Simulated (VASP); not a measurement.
In2CuO4, 7 atoms in the cell. It takes space group I4/mmm (No. 139, tetragonal). Conventional cell: a = 3.957 Å, b = 3.957 Å, c = 12.080 Å, α = 90.00°, β = 90.00°, γ = 90.00°. Within 3.1 Å of In (site symmetry 4mm) lie 8 O at 2.34 to 2.66 Å. Cu (site symmetry 4/mmm) has 4 O at 1.98 Å within 2.6 Å. O (site symmetry mmm) has 2 Cu at 1.98 Å and 4 In at 2.66 Å and 4 O at 2.80 Å within 2.8 Å. Within 3.1 Å of O (site symmetry -4m2) lie 4 In at 2.34 Å and 6 O at 2.80 to 3.02 Å. 

* Program: VASP 6.6.1
* Task: single point
* Functional: PBE
* Potentials or basis: VASP PAW PBE potentials, release 64 (In_d, Cu, O)
* Cutoff: 520 eV
* k mesh: 6 × 6 × 6
* Occupations: gaussian, width 0.1 eV
* Spin: collinear spin
* Starting moments: [0.0, 0.0, 1.0, 0.0, 0.0, 0.0, 0.0] μB
* Dipole correction: no
* Further INCAR settings: ALGO = Normal; EDIFF = 1e-06; NBANDS = 44

Potentials or basis: VASP PAW PBE potentials, release 64 (In_d, Cu, O).

Command:

```console
$ cat potpaw_PBE.64/In_d/POTCAR potpaw_PBE.64/Cu/POTCAR potpaw_PBE.64/O/POTCAR > POTCAR
$ mpirun -np 1 vasp_std > vasp.out
```

Hardware: 1 thread of Intel Xeon 8481C, with other jobs on the host.

How long does it take, and how much memory?

It took 17 min on 1 thread of Intel Xeon 8481C, on a shared host, peak memory 0.56 GiB. Counts: scf iterations 21, k points 30.
